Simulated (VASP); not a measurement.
A run of VASP 6.6.1:

Contents of INCAR:

```
PREC = Accurate
ENCUT = 500
EDIFF = 1E-6
ISMEAR = 0
SIGMA = 0.15
LREAL = F
LASPH = T
NELM = 120
ALGO = Normal
ISIF = 2
LWAVE = F
LCHARG = F
GGA = PE
NBANDS = 30
GGA_COMPAT = F
```

The input KPOINTS:

```
regular mesh
0
Gamma
  3 3 2
```

POSCAR

```
GaAgI3
1.0
    6.7849704335     -0.0000000034      0.0000000000
   -3.3924852138      5.8759567610      0.0000000000
    0.0000000000      0.0000000000      5.1394397537
Ga Ag I
1 1 3
Direct
    0.0000000000      0.0000000000      0.0000000000
    0.0000000000      0.0000000000      0.5000000000
    0.5000000000      0.0000000000      0.5000000000
    0.0000000000      0.5000000000      0.5000000000
    0.5000000000      0.5000000000      0.5000000000
```

Potentials or basis: VASP PAW PBE potentials, release 64 (Ga_d, Ag, I).

Command:

```bash
$ cat potpaw_PBE.64/Ga_d/POTCAR potpaw_PBE.64/Ag/POTCAR potpaw_PBE.64/I/POTCAR > POTCAR
$ mpirun -np 1 vasp_std > vasp.out
```

Hardware: 1 thread of Intel(R) Xeon(R) Processor (Emerald Rapids) (shared host).

Question: How long does it take, and how much memory?

Answer: Run time: 39 s on 1 thread of Intel(R) Xeon(R) Processor (Emerald Rapids) (shared host), peak memory 0.31 GiB. Counts: scf iterations 14, k points 6.
